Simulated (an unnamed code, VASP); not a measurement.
## Hf3S5: VASP beside the unnamed code

File INCAR:

```
SYSTEM = Hf3S5
PREC = Accurate ; ENCUT = 600
EDIFF = 1E-7 ; ISMEAR = 0
SIGMA = 0.2 ; LREAL = .False.
LASPH = .True. ; NELM = 80
ALGO = Normal ; ISIF = 3
LWAVE = .False. ; LCHARG = .False.
GGA = PE ; IBRION = 2
NSW = 36 ; EDIFFG = -0.08
```

KPOINTS

```
regular mesh
0
Gamma
  5 5 1
  0 0 0
```

Contents of POSCAR:

```
Hf3S5
1.0
    3.4200000000      0.0000000000      0.0000000000
   -1.7100000000      2.9618068800      0.0000000000
    0.0000000000      0.0000000000     16.6600000000
Hf S
3 5
Direct
    0.3333333300      0.6666666700      0.5000000000
    0.3333333300      0.6666666700      0.9000000000
    0.3333333300      0.6666666700      0.1000000000
    0.6666666700      0.3333333300      0.4040000000
    0.6666666700      0.3333333300      0.5960000000
    0.0000000000      0.0000000000      0.8000000000
    0.0000000000      0.0000000000      0.0000000000
    0.0000000000      0.0000000000      0.2000000000
```

Input for the unnamed code:

```yaml
crystal:
  lattice:
    - [3.42, 0.0, 0.0]
    - [-1.71, 2.96180688, 0.0]
    - [0.0, 0.0, 16.66]
  atoms:
    - { symbol: Hf, position: [0.33333333, 0.66666667, 0.5] }
    - { symbol: Hf, position: [0.33333333, 0.66666667, 0.9] }
    - { symbol: Hf, position: [0.33333333, 0.66666667, 0.1] }
    - { symbol: S, position: [0.66666667, 0.33333333, 0.404] }
    - { symbol: S, position: [0.66666667, 0.33333333, 0.596] }
    - { symbol: S, position: [0.0, 0.0, 0.8] }
    - { symbol: S, position: [0.0, 0.0, 0.0] }
    - { symbol: S, position: [0.0, 0.0, 0.2] }
basis:
  ecutwfc: 420
kpoints:
  mp_grid: { grid: [5, 5, 1] }
hamiltonian:
  xc: pbe
scf:
  occupations: { method: gaussian, width: 0.2 }
  lower_state_search: "off"
output:
  forces: true
  stress: true
  eigenvalues: true
relax:
  adjacent_minimum: "off"
  f_tol: 0.08
  max_steps: 16
  cell: { stress_tol: 0.8 }
```

Alike in both runs: task relaxation of cell and atoms; functional PBE; k mesh 5 × 5 × 1; occupations gaussian, width 0.2 eV; no spin polarisation.

|  | VASP | unnamed code |
| --- | --- | --- |
| version | VASP 6.6.1 | unnamed code |
| potentials or method | VASP PAW PBE potentials, release 64 (Hf_pv, S) | scalar-relativistic, plane waves, PAW |
| plane-wave cutoff (eV) | 600 | 420 |
| valence electrons in the cell | 60 | 108 |

```csv
,VASP,unnamed code,unnamed code less VASP
"gap on the k mesh at the Fermi level, each at its own relaxed structure (eV)",none,none,-
relaxed volume (Å³/atom),22.14,22.17,+0.032
relaxed length of the cell vector where the two differ most in proportion (Å),16.673,16.642,-0.0315
```

A gap of «none» marks a metal or a gap that the smearing closes. VASP's potentials hold 60 valence electrons a cell and the unnamed code's 108, so a difference there can come from the potentials and not from the codes.

The k mesh is coarse, so the values compare programs but aren't converged. Spin-orbit coupling is off throughout.

Cost of the runs:

- unnamed code: 37 s of wall time on 1 thread of an Arm Neoverse V2, started by `dft run input.yaml --threads 1 --pin off --max-ram 2560MiB --backend cpu --events-out ev --progress --plain --runs-dir out`.

Each time is that of a single run on a shared host, so it is rough. The unnamed code's time covers its whole relaxation, of 5 steps. The unnamed code was a development build.
